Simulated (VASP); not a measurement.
BAs:

```xyz
4
Lattice="1.4496 0.8369 7.7440 -1.4496 0.8369 7.7440 0.0000 -1.6739 7.7440" Properties=species:S:1:pos:R:3 pbc="T T T"
B     0.0000    0.0000    4.8601
B     0.0000    0.0000   18.3718
As    0.0000    0.0000    9.0999
As    0.0000    0.0000   14.1320
```

* Program: VASP 6.6.1
* Task: relaxation of cell and atoms
* Functional: PBE
* Potentials or basis: VASP PAW PBE potentials, release 64 (B, As)
* Cutoff: 600 eV
* k mesh: 6 × 6 × 6
* Occupations: gaussian, width 0.1 eV
* Spin: no spin polarisation

At the start: pressure -2.6 GPa; volume 14.09 Å³/atom.

Q: How do energy, volume and symmetry change on relaxing?

A: Over 18 steps the energy falls by 526.7 meV/atom and the volume is 13.60 Å³/atom (-3.5 %); space group R-3m (No. 166, to 0.1 Å) before and after.

Step by step:
```tsv
step	energy change (eV)	largest force (eV/Å)	pressure (GPa)	volume (Å³)
1	0.0000	2.1790	-2.62	56.37
2	-0.9088	1.3914	0.87	54.33
3	-1.0542	3.0159	31.53	46.09
4	-1.5981	0.9484	6.09	51.39
5	-1.8513	0.8859	15.76	48.51
6	-1.8736	0.8053	10.46	49.75
7	-1.9055	0.6854	12.76	49.14
8	-1.8027	0.9162	-6.81	57.59
9	-2.0648	0.1304	2.52	52.57
10	-2.0651	0.1371	2.83	52.44
11	-2.0970	0.2654	-1.02	54.10
12	-2.0974	0.2016	-0.67	53.93
13	-2.1016	0.1740	0.49	53.73
14	-2.1019	0.1783	0.26	53.77
15	-2.1053	0.0556	0.52	53.90
16	-2.1058	0.0567	0.68	53.98
17	-2.1066	0.0207	-0.52	54.64
18	-2.1069	0.0112	-0.12	54.41
```

Final structure:
```xyz
4
Lattice="1.6027 0.9253 6.1145 -1.6027 0.9253 6.1145 0.0000 -1.8507 6.1145" Properties=species:S:1:pos:R:3 pbc="T T T"
B     0.0000    0.0000    3.7526
B     0.0000    0.0000   14.5908
As    0.0000    0.0000    7.4485
As    0.0000    0.0000   10.8949
```

Caveat: the k points lie up to 0.38 Å⁻¹ apart in the final cell, too coarse for converged energies and pressures of a metal; a cell axis changed by over 15 % at a fixed basis, so the end point is rough.

Time and hardware: the PBE cell relaxation behind this (4 atoms in its input) took 18 min of wall time on one MPI rank of AMD EPYC 9R45 (Zen 5). The command was `mpirun -np 1 vasp_std > vasp.out`. The host was shared with other jobs.
